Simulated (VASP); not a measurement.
# PtSe2 (P-3m1) in VASP: further runs

The runs below take PtSe2 through single point, relaxation of cell and atoms, with PBE.

Everything below comes from runs of VASP 6.6.1. Logs are shortened: lines on timing, memory, paths and dates and some standing lists are left out, and cuts for length are marked.

### Step 1. The cell of the first run

Symmetry: P-3m1, No. 164, trigonal system. Conventional cell: a = 3.717 Å, b = 3.717 Å, c = 5.820 Å, α = 90.00°, β = 90.00°, γ = 120.00°. Pt (site symmetry -3m) has 6 Se at 2.52 Å within 3.3 Å. Se (site symmetry 3m) has 3 Pt at 2.52 Å and 3 Se at 3.39 Å within 3.4 Å.

### Step 2. Single point, PBE

Input file INCAR:

```
PREC = Accurate
ENCUT = 500
EDIFF = 1E-6
ISMEAR = 0
SIGMA = 0.1
LREAL = F
LASPH = T
NELM = 120
ALGO = Normal
ISIF = 2
LWAVE = F
LCHARG = F
GGA = PE
NBANDS = 18
GGA_COMPAT = F
```

Input file KPOINTS:

```
regular mesh
0
Gamma
  6 6 4
```

Input file POSCAR:

```
PtSe2
1.0
    3.7173065480      0.0000000000      0.0000000000
   -1.8586532740      3.2192819042      0.0000000000
    0.0000000000      0.0000000000      5.8200740200
Pt Se
1 2
Direct
    0.0000000000      0.0000000000      0.0000000000
    0.6666666700      0.3333333300      0.7746118400
    0.3333333300      0.6666666700      0.2253881600
```

Potentials or basis: VASP PAW PBE potentials, release 64 (Pt, Se).

The run is started by

```sh
> cat potpaw_PBE.64/Pt/POTCAR potpaw_PBE.64/Se/POTCAR > POTCAR
> mpirun -np 1 vasp_std > vasp.out
```

OUTCAR:

```text
PREC = Accurate
   ENCUT = 500
   EDIFF = 1E-6
   ISMEAR = 0
   LREAL = F
   LASPH = T
   NELM = 120
   ISIF = 2
   GGA = PE

 ion  position               nearest neighbor table
   1  0.000  0.000  0.000-   2 2.52   3 2.52   3 2.52   2 2.52   2 2.52   3 2.52
   2  0.667  0.333  0.775-   1 2.52   1 2.52   1 2.52
   3  0.333  0.667  0.225-   1 2.52   1 2.52   1 2.52

  LATTYP: Found a hexagonal cell.
 ALAT       =     3.7173065480
 C/A-ratio  =     1.5656696441

  Lattice vectors:

 A1 = (   3.7173065480,   0.0000000000,   0.0000000000)
 A2 = (  -1.8586532740,   3.2192819042,   0.0000000000)
 A3 = (   0.0000000000,   0.0000000000,   5.8200740200)

Analysis of symmetry for initial positions (statically):
=====================================================================
 Subroutine PRICEL returns:
 Original cell was already a primitive cell.

 Routine SETGRP: Setting up the symmetry group for a
 hexagonal supercell.

 Subroutine GETGRP returns: Found 12 space group operations
 (whereof 12 operations were pure point group operations)
 out of a pool of 24 trial point group operations.

The static configuration has the point symmetry D_3d.

Analysis of symmetry for dynamics (positions and initial velocities):
=====================================================================
 Subroutine PRICEL returns:
 Original cell was already a primitive cell.

 Routine SETGRP: Setting up the symmetry group for a
 hexagonal supercell.

 Subroutine GETGRP returns: Found 12 space group operations
 (whereof 12 operations were pure point group operations)
 out of a pool of 24 trial point group operations.

The dynamic configuration has the point symmetry D_3d.

 Subroutine INISYM returns: Found 12 space group operations
 (whereof 12 operations are pure point group operations),
 and found     1 'primitive' translations

----------------------------------------------------------------------------------------

                                     Primitive cell

  volume of cell :      69.6492

  direct lattice vectors                    reciprocal lattice vectors
     3.717306548  0.000000000  0.000000000     0.269011981  0.155314140  0.000000000
    -1.858653274  3.219281904  0.000000000     0.000000000  0.310628280  0.000000000
     0.000000000  0.000000000  5.820074020     0.000000000  0.000000000  0.171819121

  length of vectors
     3.717306548  3.717306548  5.820074020     0.310628280  0.310628280  0.171819121

  position of ions in fractional coordinates (direct lattice)
     0.000000000  0.000000000  0.000000000
     0.666666670  0.333333330  0.774611840
     0.333333330  0.666666670  0.225388160

  ion indices of the primitive-cell ions
   primitive index   ion index
                 1           1
                 2           2
                 3           3

----------------------------------------------------------------------------------------

 KPOINTS: regular mesh

Automatic generation of k-mesh.
 Grid dimensions read from file:
 generate k-points for:    6    6    4

 Generating k-lattice:

  Cartesian coordinates                     Fractional coordinates (reciprocal lattice)
     0.044835330  0.025885690  0.000000000     0.166666667  0.000000000  0.000000000
     0.000000000  0.051771380  0.000000000     0.000000000  0.166666667  0.000000000
     0.000000000  0.000000000  0.042954780     0.000000000  0.000000000  0.250000000

  Length of vectors
     0.051771380  0.051771380  0.042954780

  Shift w.r.t. Gamma in fractional coordinates (k-lattice)
     0.000000000  0.000000000  0.000000000

 Subroutine IBZKPT returns following result:
 ===========================================

 Found     24 irreducible k-points:

 Following reciprocal coordinates:
            Coordinates               Weight
  0.000000  0.000000  0.000000      1.000000
  0.166667  0.000000  0.000000      6.000000
  0.333333  0.000000  0.000000      6.000000
  0.500000 -0.000000  0.000000      3.000000
  0.166667  0.166667  0.000000      6.000000
  0.333333  0.166667  0.000000     12.000000
[... 16 lines left out ...]
  0.333333  0.166667  0.500000     12.000000
  0.333333  0.333333  0.500000      2.000000
   k-points           NKPTS =     24   k-points in BZ     NKDIM =     24   number of bands    NBANDS=     18
   number of dos      NEDOS =    301   number of ions     NIONS =      3
   total plane-waves  NPLWV =  32928
   dimension x,y,z NGX =    28 NGY =   28 NGZ =   42
   dimension x,y,z NGXF=    56 NGYF=   56 NGZF=   84
   ions per type =               1   2
   NGX,Y,Z   is equivalent  to a cutoff of  12.52, 12.52, 12.00 a.u.
   NGXF,Y,Z  is equivalent  to a cutoff of  25.04, 25.04, 23.99 a.u.
 SYSTEM =  unknown system
   PREC   = accura    normal or accurate (medium, high low for compatibility)
   ISTART =      0    job   : 0-new  1-cont  2-samecut
   ICHARG =      2    charge: 1-file 2-atom 10-const
   ISPIN  =      1    spin polarized calculation?
   LNONCOLLINEAR =      F non collinear calculations
   LSORBIT =      F    spin-orbit coupling
   LASPH  =      T    aspherical Exc in radial PAW
   ENCUT  =  500.0 eV  36.75 Ry    6.06 a.u.   6.78  6.78 10.61*2*pi/ulx,y,z
   NELM   =    120;   NELMIN=  2; NELMDL= -5     # of ELM steps
   EDIFF  = 0.1E-05   stopping-criterion for ELM
   LREAL  =      F    real-space projection
   EDIFFG = 0.1E-04   stopping-criterion for IOM
   NSW    =      0    number of steps for IOM
   IBRION =     -1    ionic relax: 0-MD 1-quasi-New 2-CG
   NFREE  =      0    steps in history (QN), initial steepest desc. (CG)
   ISIF   =      2    stress and relaxation
   ISYM   =      2    0-nonsym 1-usesym 2-fastsym
   POTIM  = 0.5000    time-step for ionic-motion
   TEBEG  =    0.0;   TEEND  =   0.0 temperature during run
   PSTRESS=    0.0 pullay stress
   NELECT =      22.0000    total number of electrons
   NUPDOWN=      -1.0000    fix difference up-down
   EMIN   =  10.00;   EMAX   =-10.00  energy-range for DOS
   EFERMI =   0.00;   METHOD = LEGACY
   ISMEAR =     0;   SIGMA  =   0.10  broadening in eV -4-tet -1-fermi 0-gaus
   EFERMI_NEDOS =   21; number of points for ismear=-14 and -15
   IALGO  =     38    algorithm
   IMIX   =      4    mixing-type and parameters
     AMIX     =   0.40;   BMIX     =  1.00
     AMIX_MAG =   1.60;   BMIX_MAG =  1.00
  volume/ion in A,a.u.               =      23.22       156.67
  Fermi-wavevector in a.u.,A,eV,Ry     =   1.114920  2.106894 16.912680  1.243047
  Thomas-Fermi vector in A             =   2.251520
   LORBIT       =      0    0 simple, 1 ext, 2 COOP (PROOUT), +10 PAW based schemes
   GGA     = PE    functional components
   LHFCALC =     F    Hartree Fock is set to
   AEXX    =    0.0000 exact exchange contribution
   IVDW    =     0    specifies the selected vdW correction
   LEPSILON=     F    determine dielectric tensor
   LRPA    =     F    only Hartree local field effects (RPA)
 non-spin polarized calculation
 Gauss-broadening in eV      SIGMA  =   0.10
  energy-cutoff  :      500.00
  volume of cell :       69.65
 maximum number of plane-waves:      1794
 NGX is ok and might be reduce to    28

 number of electron      22.0000002 magnetization

 Free energy of the ion-electron system (eV)
  ---------------------------------------------------
  ext. energy  EPLUGINS =         0.00000000
  ---------------------------------------------------
  free energy    TOTEN  =       -14.28050030 eV

  energy without entropy =      -14.28050030  energy(sigma->0) =      -14.28050030

 E-fermi :   4.9301     XC(G=0):  -9.7939

 val. band max:        4.5744179959   @ k =   0.0000   0.0000   0.0000
 cond. band min:       5.3117241131   @ k =   0.3333   0.3333   0.0000
 fundamental gap:      0.7373061173
 Fermi energy:         4.9300753231

 k-point     1 :       0.0000    0.0000    0.0000
  band No.  band energies     occupation
      1     -10.1408      2.00000
      2      -8.0855      2.00000
      3      -1.5556      2.00000
      4      -1.1171      2.00000
      5      -1.1171      2.00000
      6       1.1406      2.00000
[... 10 lines left out ...]
     17      12.4649      0.00000
     18      15.1941      0.00000

 k-point     2 :       0.1667    0.0000    0.0000
  band No.  band energies     occupation
      1      -9.8484      2.00000
      2      -8.1329      2.00000
      3      -1.2481      2.00000
      4      -1.0314      2.00000
      5      -0.9476      2.00000
      6       0.6549      2.00000
[... 10 lines left out ...]
     17      13.3993      0.00000
     18      14.0560      0.00000

 k-point     3 :       0.3333    0.0000    0.0000
  band No.  band energies     occupation
      1      -9.1318      2.00000
      2      -8.2550      2.00000
      3      -1.3436      2.00000
      4      -0.6848      2.00000
      5      -0.4381      2.00000
      6      -0.1418      2.00000
[... 10 lines left out ...]
     17      13.3753      0.00000
     18      14.1137      0.00000

 k-point     4 :       0.5000   -0.0000    0.0000
  band No.  band energies     occupation
      1      -8.5599      2.00000
      2      -8.4446      2.00000
      3      -2.0837      2.00000
      4      -0.6382      2.00000
      5      -0.0354      2.00000
      6       0.4822      2.00000
[... 10 lines left out ...]
     17      12.9050      0.00000
     18      14.9939      0.00000

 k-point     5 :       0.1667    0.1667    0.0000
  band No.  band energies     occupation
      1      -9.3393      2.00000
      2      -8.2129      2.00000
      3      -0.8676      2.00000
      4      -0.8524      2.00000
      5      -0.7371      2.00000
      6       0.1343      2.00000
[... 10 lines left out ...]
     17      13.1002      0.00000
     18      13.3163      0.00000

 k-point     6 :       0.3333    0.1667    0.0000
  band No.  band energies     occupation
      1      -8.6672      2.00000
      2      -8.3382      2.00000
      3      -1.6437      2.00000
      4      -0.7919      2.00000
      5      -0.1643      2.00000
      6       0.2773      2.00000
[... 10 lines left out ...]
     17      13.5772      0.00000
     18      14.3838      0.00000

 k-point     7 :       0.3333    0.3333    0.0000
  band No.  band energies     occupation
      1      -8.3913      2.00000
      2      -8.3913      2.00000
      3      -1.3879      2.00000
      4      -0.8697      2.00000
      5      -0.8697      2.00000
      6       0.4836      2.00000
[... 10 lines left out ...]
     17      13.9390      0.00000
     18      14.6768      0.00000

 k-point     8 :       0.0000    0.0000    0.2500
  band No.  band energies     occupation
      1     -10.0620      2.00000
      2      -8.2532      2.00000
      3      -1.1792      2.00000
      4      -1.1115      2.00000
      5      -1.1115      2.00000
      6       1.1377      2.00000
[... 10 lines left out ...]
     17      12.3645      0.00000
     18      14.0668      0.00000
[... 229 lines left out ...]
     17      13.1054      0.00000
     18      13.3553      0.00000

 k-point    20 :       0.3333    0.0000    0.5000
  band No.  band energies     occupation
      1      -9.0046      2.00000
      2      -8.4037      2.00000
      3      -1.4999      2.00000
      4      -0.7663      2.00000
      5      -0.7127      2.00000
      6       0.3483      2.00000
[... 10 lines left out ...]
     17      13.9769      0.00000
     18      14.6806      0.00000

 k-point    21 :       0.5000   -0.0000    0.5000
  band No.  band energies     occupation
      1      -8.6230      2.00000
      2      -8.3534      2.00000
      3      -2.1975      2.00000
      4      -0.6882      2.00000
      5      -0.1032      2.00000
      6       0.0890      2.00000
[... 10 lines left out ...]
     17      13.7107      0.00000
     18      14.5793      0.00000

 k-point    22 :       0.1667    0.1667    0.5000
  band No.  band energies     occupation
      1      -9.1901      2.00000
      2      -8.4114      2.00000
      3      -1.2173      2.00000
      4      -0.9388      2.00000
      5      -0.3836      2.00000
      6       0.3876      2.00000
[... 10 lines left out ...]
     17      13.2114      0.00000
     18      13.2451      0.00000

 k-point    23 :       0.3333    0.1667    0.5000
  band No.  band energies     occupation
      1      -8.6048      2.00000
      2      -8.3897      2.00000
      3      -1.7276      2.00000
      4      -0.9085      2.00000
      5      -0.2684      2.00000
      6       0.4492      2.00000
[... 10 lines left out ...]
     17      12.9759      0.00000
     18      14.2459      0.00000

 k-point    24 :       0.3333    0.3333    0.5000
  band No.  band energies     occupation
      1      -8.3862      2.00000
      2      -8.3862      2.00000
      3      -1.1988      2.00000
      4      -0.9692      2.00000
      5      -0.9692      2.00000
      6       0.5738      2.00000
[... 10 lines left out ...]
     17      12.3782      0.00000
     18      15.0442      0.00000

------------------------ aborting loop because EDIFF is reached ----------------------------------------

  FORCE on cell =-STRESS in cart. coord.  units (eV):
  Direction    XX          YY          ZZ          XY          YZ          ZX
  --------------------------------------------------------------------------------------
  -------------------------------------------------------------------------------------
  Total        1.2445413      1.2445413      0.5754705      0.0000000      0.0000000      0.0000000
  in kB       28.6288554     28.6288554     13.2378602      0.0000000      0.0000000      0.0000000
  external PRESSURE =      23.4985237 kB  Pullay stress =       0.0000000 kB

 VOLUME and BASIS-vectors are now :
 -----------------------------------------------------------------------------
  energy-cutoff  :      500.00
  volume of cell :       69.65
      direct lattice vectors                 reciprocal lattice vectors
     3.717306548  0.000000000  0.000000000     0.269011981  0.155314140  0.000000000
    -1.858653274  3.219281904  0.000000000     0.000000000  0.310628280  0.000000000
     0.000000000  0.000000000  5.820074020     0.000000000  0.000000000  0.171819121

 POSITION                                       TOTAL-FORCE (eV/Angst)
 -----------------------------------------------------------------------------------
      0.00000      0.00000      0.00000        -0.000000      0.000000      0.000000
      1.85865      1.07309      4.50830         0.000000      0.000000     -0.136278
     -0.00000      2.14619      1.31178         0.000000      0.000000      0.136278
 -----------------------------------------------------------------------------------
    total drift:                               -0.000000     -0.000000      0.000000

  FREE ENERGIE OF THE ION-ELECTRON SYSTEM (eV)
  ---------------------------------------------------
  free  energy   TOTEN  =       -14.2805003014 eV

  energy  without entropy=      -14.2805002988  energy(sigma->0) =      -14.28050030
```

It took 48 s on 1 thread of Intel Xeon 8259CL, shared host; peak memory 0.19 GiB.

Results:

| Item | Value |
| --- | --- |
| Free energy | -14.2805 eV |
| Pressure | 2.3 GPa |
| Largest force | 0.136 eV/Å |
| Band gap on the k mesh | 0.74 eV (least direct gap 1.19 eV) |

Forces on the atoms (eV/Å):
```
Pt   0.000  0.000  0.000
Se   0.000  0.000 -0.136
Se   0.000  0.000  0.136
```

Caveat: spin-orbit coupling is left out, which moves the levels of the heavy elements; this functional lacks dispersion, which binds layers or chains, so the pressure and a relaxed spacing across them are unreliable.

### Step 3. Relaxation of cell and atoms, PBE, target pressure 30 GPa, at which the enthalpy is minimised

This run uses another cell than the first one, of 16.44 Å³/atom.

Input file INCAR:

```
PREC = Accurate
ENCUT = 600
EDIFF = 1E-7
ISMEAR = 0
SIGMA = 0.1
LREAL = False
LASPH = True
NELM = 80
ALGO = Normal
ISIF = 3
LWAVE = False
LCHARG = False
GGA = PE
IBRION = 2
NSW = 70
EDIFFG = -0.008
PSTRESS = 300.0
```

Input file KPOINTS:

```
regular mesh
0
Gamma
  12 12 10
```

Input file POSCAR:

```
PtSe2
1.0
    3.6162497265      0.0000000000      0.0000000000
   -1.8081248633      3.1317641296      0.0000000000
    0.0000000000      0.0000000000      4.3545292514
Pt Se
1 2
Direct
    0.0000000000      0.0000000000      0.0000000000
    0.6666666667      0.3333333333      0.7182937014
    0.3333333333      0.6666666667      0.2817062986
```

Potentials or basis: VASP PAW PBE potentials, release 64 (Pt, Se).

The run is started by

```sh
> cat potpaw_PBE.64/Pt/POTCAR potpaw_PBE.64/Se/POTCAR > POTCAR
> mpirun -np 1 vasp_std > vasp.out
```

It took 14 min on 1 thread of Intel Xeon Platinum 8375C at 2.90GHz (Ice Lake), shared host; peak memory 0.3 GiB.

The run converged. Its results:

```yaml
Free_energy: -13.2653 eV
Relaxed_volume: 16.33 Å³/atom
Relaxed_cell: a = 3.653 Å, b = 3.653 Å, c = 4.239 Å, α = 90.00°, β = 90.00°, γ = 120.00°
Space_group_after_relaxing_to_0.1_Å: P-3m1 (No. 164)
Energy_change_on_relaxing_the_run_minimises_the_enthalpy: +0.9 meV/atom
Ionic_steps: 10
Pressure_after_relaxing: 30.0 GPa
Largest_force_after_relaxing: 0.005 eV/Å
Band_gap_on_the_k_mesh: zero (bands 11 and 12 overlap by 0.85 eV)
```

Forces on the atoms (eV/Å):
```
Pt   0.000  0.000  0.000
Se   0.000  0.000 -0.005
Se   0.000  0.000  0.005
```

Step by step:
```tsv
step	energy change (eV)	largest force (eV/Å)	pressure (GPa)	volume (Å³)
1	0.0000	0.9305	33.09	49.32
2	-0.3907	0.4231	18.58	51.61
3	-0.1925	0.3598	26.92	50.19
4	0.0002	0.0406	29.97	49.01
5	0.0023	0.0450	30.00	49.00
6	0.0036	0.0233	30.04	48.99
7	0.0063	0.0088	30.10	48.98
8	0.0066	0.0119	30.11	48.97
9	-0.0110	0.0193	29.56	49.07
10	0.0028	0.0054	30.00	48.99
```

Final structure:
```yaml
crystal:
  lattice:
    - [3.65335, 0.00000, 0.00000]
    - [-1.82668, 3.16389, 0.00000]
    - [0.00000, 0.00000, 4.23865]
  atoms:
    - { symbol: Pt, position: [0.00000, 0.00000, 0.00000] }
    - { symbol: Se, position: [0.66667, 0.33333, 0.70783] }
    - { symbol: Se, position: [0.33333, 0.66667, 0.29217] }
```

Levels at points of the mesh, in eV from the Fermi level:
| k point | band 7 | band 8 | band 9 | band 10 | band 11 | band 12 | band 13 | band 14 | band 15 |
| --- | --- | --- | --- | --- | --- | --- | --- | --- | --- |
| (0.00, 0.00, 0.00) | -4.28 | -2.69 | -1.13 | -1.13 | 0.32 | 0.32 | 0.80 | 3.09 | 5.18 |
| (0.50, 0.00, 0.00) | -4.80 | -3.73 | -3.65 | -3.35 | -3.26 | 0.53 | 3.61 | 5.89 | 6.88 |
| (0.00, 0.00, 0.50) | -4.47 | -3.08 | -2.73 | -2.73 | -1.83 | 3.05 | 3.05 | 5.43 | 6.31 |
| (0.50, 0.00, 0.50) | -3.79 | -3.71 | -3.37 | -2.55 | -1.16 | -0.07 | 2.04 | 5.34 | 6.67 |

Caveat: the cell is relaxed towards a set pressure, so the run minimises the enthalpy, not the energy; spin-orbit coupling is left out, which moves the levels of the heavy elements.

(Continued in part 2 of 2.)

The gap in the log of VASP goes by the Fermi energy; the results here count the filled bands.